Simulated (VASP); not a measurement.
Set up this calculation in VASP 6.6.1, as the native input.

```yaml
Task: single point
Functional: r2SCAN
Potentials_or_basis: VASP PAW PBE potentials, release 64 (Si)
Cutoff: 550 eV
k_mesh: 9 × 9 × 9
Occupations: fermi-dirac, width 0.05 eV
Spin: no spin polarisation
Dipole_correction: no
Further_INCAR_settings: ALGO = Normal; EDIFF = 1e-06; NBANDS = 11
```

Si:

```
Si
1.0
     0.00000    2.64809    2.64809
     2.64809    0.00000    2.64809
     2.64809    2.64809    0.00000
Si
2
Direct
  0.50000 0.50000 0.50000
  0.75000 0.75000 0.75000
```

The input as run:

POSCAR

```
Si
1.0
    0.0000000000      2.6480945757      2.6480945757
    2.6480945757      0.0000000000      2.6480945757
    2.6480945757      2.6480945757      0.0000000000
Si
2
Direct
    0.5000000000      0.5000000000      0.5000000000
    0.7500000000      0.7500000000      0.7500000000
```

INCAR.step1

```
SYSTEM = Si
ALGO = Normal
EDIFF = 1E-5
ENCUT = 550
GGA = PE
GGA_COMPAT = .False.
ISMEAR = -1
LASPH = .True.
LCHARG = .False.
LREAL = .False.
LWAVE = .True.
NBANDS = 11
NELM = 120
PREC = Accurate
SIGMA = 0.05
```

INCAR.step2

```
SYSTEM = Si
ALGO = Normal
EDIFF = 1E-6
ENCUT = 550
GGA_COMPAT = .False.
ISIF = 2
ISMEAR = -1
ISTART = 1
LASPH = .True.
LCHARG = .False.
LMIXTAU = .True.
LREAL = .False.
LWAVE = .False.
METAGGA = R2SCAN
NBANDS = 11
NELM = 120
PREC = Accurate
SIGMA = 0.05
```

KPOINTS

```
k-points
0
Gamma
  9 9 9
  0 0 0
```

Potentials or basis: VASP PAW PBE potentials, release 64 (Si).

Launch:

```console
$ cat potpaw_PBE.64/Si/POTCAR > POTCAR
$ cp INCAR.step1 INCAR
$ mpirun -np 1 vasp_std > vasp.out
$ cp INCAR.step2 INCAR
$ mpirun -np 1 vasp_std > vasp.out
```

It gave:

```
Pressure               : 9.3 GPa
Band gap on the k mesh : 0.64 eV (least direct gap 2.79 eV)
```

Caveat: the cell stands under pressure; the PAW data sets were made with another functional, which shifts forces and pressure a little; an odd mesh through Γ misses points on the zone boundary, where band edges can lie.

It took 43 s on 1 thread of Intel Xeon 8481C, on a shared host, peak memory 0.16 GiB.
